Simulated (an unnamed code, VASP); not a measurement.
**One calculation of VN, two programs**

File INCAR:

```
PREC = Accurate
ENCUT = 600
EDIFF = 1E-6
ISMEAR = 0
SIGMA = 0.1
LREAL = False
LASPH = True
NELM = 200
ALGO = Normal
ISIF = 2
LWAVE = False
LCHARG = False
ISPIN = 2
MAGMOM = 2 0
LORBIT = 11
LMAXMIX = 4
GGA = PE
NBANDS = 20
GGA_COMPAT = False
```

KPOINTS

```
regular mesh
0
Gamma
  6 6 6
```

POSCAR

```
VN
1.0
    0.0000000000      2.0624650000      2.0624650000
    2.0624650000      0.0000000000      2.0624650000
    2.0624650000      2.0624650000      0.0000000000
V N
1 1
Direct
    0.0000000000      0.0000000000      0.0000000000
    0.5000000000      0.5000000000      0.5000000000
```

Input for the unnamed code:

```yaml
crystal:
  lattice:
    - [0.0, 2.062465, 2.062465]
    - [2.062465, 0.0, 2.062465]
    - [2.062465, 2.062465, 0.0]
  atoms:
    - { symbol: V, position: [0.0, 0.0, 0.0], spin: 2.0 }
    - { symbol: "N", position: [0.5, 0.5, 0.5] }
basis:
  ecutwfc: 420
kpoints:
  mp_grid: { grid: [6, 6, 6] }
hamiltonian:
  xc: pbe
scf:
  occupations: { method: gaussian, width: 0.1 }
  lower_state_search: "off"
output:
  forces: true
  stress: true
  eigenvalues: true
  populations: true
magnetization:
  spin_polarized: true
```

Alike in both runs: task single point; functional PBE; k mesh 6 × 6 × 6; occupations gaussian, width 0.1 eV; collinear spin.

|  | VASP | unnamed code |
| --- | --- | --- |
| version | VASP 6.6.1 | unnamed code |
| potentials or method | VASP PAW PBE potentials, release 64 (V_sv, N) | scalar-relativistic, plane waves, PAW |
| plane-wave cutoff (eV) | 600 | 420 |
| valence electrons in the cell | 18 | 18 |

The unnamed code gave:

| Property | Result |
| --- | --- |
| gap on the k mesh at the Fermi level (eV) | none |
| pressure (GPa) | -0.8 |
| net moment per atom (μB) | 0.17 |
| size of the moment on the site where the two differ most (μB) | 0.28 |

What did VASP give for the same quantities?

gap on the k mesh at the Fermi level (eV): none; pressure (GPa): -0.3; net moment per atom (μB): 0.17; size of the moment on the site where the two differ most (μB): 0.33.

Site moments also hang on the region over which each program counts them. A gap of «none» marks a metal or a gap that the smearing closes.

The k mesh is coarse, so the values compare programs but aren't converged.

Run times:

- unnamed code: 6.5 s of wall time on 1 thread (processor not recorded), started by `dft run input.yaml --threads 1 --pin off --max-ram 1331MiB --backend cpu --events-out ev --progress --plain --runs-dir out`.

Each run was timed once on a host shared with other jobs, which can slow it. A run may also have computed things that aren't shown. The unnamed code was a development build. These times show the scale of the cost.
